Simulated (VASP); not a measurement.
Wanted: the native input for a VASP 6.6.1 run.

```
Task                   : single point
Functional             : PBE
Potentials or basis    : VASP PAW PBE potentials, release 64 (Al, O)
Cutoff                 : 520 eV
k mesh                 : 2 × 2 × 2, shifted
Occupations            : gaussian, width 0.01 eV
Spin                   : no spin polarisation
Dipole correction      : no
Further INCAR settings : LREAL = Auto; ALGO = Normal; EDIFF = 1e-06; NBANDS = 180
```

The structure of Al2O3 lies in POSCAR:

```
Al2O3
1.0
   -7.2130641120      4.1644645068      0.0000000000
   -2.4043547040     -6.9407741780      4.3744984142
    4.8087094080      5.5526193423      4.3744984143
Al O
24 36
Direct
    0.6760726761      0.3615513616      0.6948846949
    0.1760726761      0.5282180283      0.5282180283
    0.1760726761      0.1948846949      0.8615513616
    0.6760726761      0.0282180283      0.0282180283
    0.1760726761      0.8615513616      0.1948846949
    0.6760726761      0.6948846949      0.3615513616
    0.5739273239      0.0551153051      0.3884486384
    0.0739273239      0.2217819717      0.2217819717
    0.0739273239      0.8884486384      0.5551153051
    0.5739273239      0.7217819717      0.7217819717
    0.0739273239      0.5551153051      0.8884486384
    0.5739273239      0.3884486384      0.0551153051
    0.8239273239      0.8051153051      0.1384486384
    0.3239273239      0.9717819717      0.9717819717
    0.3239273239      0.6384486384      0.3051153051
    0.8239273239      0.4717819717      0.4717819717
    0.3239273239      0.3051153051      0.6384486384
    0.8239273239      0.1384486384      0.8051153051
    0.9260726761      0.1115513616      0.4448846949
    0.4260726761      0.2782180283      0.2782180283
    0.4260726761      0.9448846949      0.6115513616
    0.9260726761      0.7782180283      0.7782180283
    0.4260726761      0.6115513616      0.9448846949
    0.9260726761      0.4448846949      0.1115513616
    0.9719142423      0.6573047474      0.0926952526
    0.4719142423      0.8239714141      0.9260285859
    0.4719142423      0.4906380808      0.2593619192
    0.9719142423      0.3239714141      0.4260285859
    0.4719142423      0.1573047474      0.5926952526
    0.9719142423      0.9906380808      0.7593619192
    0.7780857577      0.8239714141      0.9260285859
    0.2780857577      0.9906380808      0.7593619192
    0.2780857577      0.6573047474      0.0926952526
    0.7780857577      0.4906380808      0.2593619192
    0.2780857577      0.3239714141      0.4260285859
    0.7780857577      0.1573047474      0.5926952526
    0.6250000000      0.6437238385      0.1062761615
    0.1250000000      0.8103905052      0.9396094948
    0.1250000000      0.4770571718      0.2729428282
    0.6250000000      0.3103905052      0.4396094948
    0.1250000000      0.1437238385      0.6062761615
    0.6250000000      0.9770571718      0.7729428282
    0.5280857577      0.5093619192      0.7406380808
    0.0280857577      0.6760285859      0.5739714141
    0.0280857577      0.3426952526      0.9073047474
    0.5280857577      0.1760285859      0.0739714141
    0.0280857577      0.0093619192      0.2406380808
    0.5280857577      0.8426952526      0.4073047474
    0.7219142423      0.3426952526      0.9073047474
    0.2219142423      0.5093619192      0.7406380808
    0.2219142423      0.1760285859      0.0739714141
    0.7219142423      0.0093619192      0.2406380808
    0.2219142423      0.8426952526      0.4073047474
    0.7219142423      0.6760285859      0.5739714141
    0.8750000000      0.5229428282      0.7270571718
    0.3750000000      0.6896094948      0.5603905052
    0.3750000000      0.3562761615      0.8937238385
    0.8750000000      0.1896094948      0.0603905052
    0.3750000000      0.0229428282      0.2270571718
    0.8750000000      0.8562761615      0.3937238385
```

These files were run (other wordings do the same):

INCAR

```
SYSTEM = Al2O3
PREC     = Accurate       ! precision mode
ENCUT    = 520            ! plane-wave cutoff, eV
EDIFF    = 1E-6           ! SCF threshold, eV
ISMEAR   = 0              ! smearing method
SIGMA    = 0.01           ! smearing width, eV
LREAL    = Auto         
LASPH    = .True.         ! aspherical terms in the spheres
NELM     = 60             ! most SCF steps
ALGO     = Normal         ! electronic algorithm
ISIF     = 2              ! what is computed and relaxed
LWAVE    = .False.        ! write WAVECAR
LCHARG   = .False.        ! write CHGCAR
GGA      = PE             ! functional
NBANDS   = 180            ! bands
```

KPOINTS

```
Automatic mesh
0
Gamma
  2 2 2
  0.5 0.5 0.5
```

Potentials or basis: VASP PAW PBE potentials, release 64 (Al, O).

The run is started by

```bash
$ cat potpaw_PBE.64/Al/POTCAR potpaw_PBE.64/O/POTCAR > POTCAR
$ mpirun -np 1 vasp_std > vasp.out
```

Results of the run:

```yaml
Pressure: -0.1 GPa
Largest_force: 0.007 eV/Å
Band_gap_on_the_k_mesh: 6.65 eV
```

Caveat: a shifted mesh leaves out Γ, where band edges can lie.

It took 19 min on 1 thread of Oxide Virtual Turin-like Processor (shared host), peak memory 0.6 GiB.
